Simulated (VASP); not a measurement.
RaSbPt: relaxation of shape and atoms at fixed volume with PBE

RaSbPt:

```xyz
3
Lattice="4.5967 0.0000 0.0000 -2.2984 3.9809 0.0000 0.0000 0.0000 5.2520" Properties=species:S:1:pos:R:3 pbc="T T T"
Ra    0.0000    0.0000    0.0000
Pt    0.0000    2.6539    2.6260
Sb    2.2984    1.3270    2.6260
```

```yaml
Program: VASP 6.6.1
Task: relaxation of shape and atoms at fixed volume
Functional: PBE
Potentials_or_basis: VASP PAW PBE potentials, release 64 (Ra_sv, Pt, Sb)
Cutoff: 600 eV
k_mesh: 8 × 8 × 6
Occupations: gaussian, width 0.05 eV
Spin: no spin polarisation
Dipole_correction: no
Further_INCAR_settings: ALGO = Normal; EDIFF = 1e-07; IBRION = 2; EDIFFG = -0.01; NSW = 60; ISIF = 4
```

```yaml
Energy_gained_by_relaxing: 2.3 meV/atom
Ionic_steps: 4
Pressure_after_relaxing: -0.4 GPa
Band_gap_on_the_k_mesh: zero (an odd number of electrons rules out a gap without spin polarisation)
```

The path:
```
step  energy change (eV)  largest force (eV/Å)  pressure (GPa)  volume (Å³)
   1              0.0000                0.0000           -0.04        96.11
   2             -0.0060                0.0000           -0.29        96.11
   3             -0.0068                0.0000           -0.39        96.11
   4             -0.0069                0.0000           -0.39        96.11
```

Final structure:
```
Ra Pt Sb
1.0
     4.63190    0.00000    0.00000
    -2.31595    4.01134    0.00000
     0.00000    0.00000    5.17256
Ra Pt Sb
1 1 1
Direct
  0.00000 0.00000 0.00000
  0.33333 0.66667 0.50000
  0.66667 0.33333 0.50000
```

Levels at points of the mesh, in eV from the Fermi level:
```csv
k point,band 9,band 10,band 11,band 12,band 13,band 14,band 15,band 16
"(0.00, 0.00, 0.00)",-2.18,-2.18,-0.77,0.93,1.30,1.30,1.62,4.81
"(0.50, 0.00, 0.00)",-2.38,-2.29,-2.17,-0.28,-0.09,1.58,3.11,3.63
"(0.00, 0.00, 0.50)",-2.21,-2.21,-1.85,1.89,2.01,2.01,2.91,3.56
"(0.50, 0.00, 0.50)",-2.20,-2.11,-1.92,-0.93,-0.23,1.01,3.60,4.95
```

Wall time 3.1 min on 1 thread of Intel(R) Xeon(R) Platinum 8375C CPU @ 2.90GHz (Ice Lake), with other jobs on the host, peak memory 0.36 GiB.

Caveat: spin-orbit coupling is left out, which moves the levels of the heavy elements.
